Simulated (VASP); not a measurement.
Input of a VASP 6.6.1 run:

Contents of INCAR:

```
  PREC = Accurate
  ENCUT = 600
  EDIFF = 1E-6
  ISMEAR = 0
  SIGMA = 0.02
  LREAL = F
  LASPH = T
  NELM = 200
  ALGO = Normal
  ISIF = 2
  LWAVE = F
  LCHARG = F
  MAGMOM = 0 0 0 0 0 0 0 0 0 0 0 0
  LORBIT = 11
  LSORBIT = T
  GGA_COMPAT = F
  LORBMOM = T
  GGA = PE
  NBANDS = 30
```

KPOINTS

```
Automatic mesh
0
Gamma
  6 4 6
```

The input POSCAR:

```
BeTe
1.0
    4.0054947847      0.0000000000      0.0000000000
    0.0000000000      5.6646250482      0.0000000000
    0.0000000000      0.0000000000      4.0054947847
Be Te
2 2
Direct
    0.0000000000      0.0000000000      0.0000000000
    0.5000000000      0.5000000000      0.5000000000
    0.5000000000      0.2500000000      0.0000000000
    0.0000000000      0.7500000000      0.5000000000
```

Potentials or basis: VASP PAW PBE potentials, release 64 (Be, Te).

Run with:

```sh
$ cat potpaw_PBE.64/Be/POTCAR potpaw_PBE.64/Te/POTCAR > POTCAR
$ mpirun -np 1 vasp_ncl > vasp.out
```

(1) What does it give for the pressure?

(2) Predict the net moment.

Results:

(1) 0.2 GPa.

(2) 0.00 μB per cell.

Run time: the PBE single point with spin-orbit coupling behind this (4 atoms in its input) took 2.4 min (wall time) on one MPI rank of Intel Xeon Platinum 8559C (Emerald Rapids). The host was shared with other jobs.
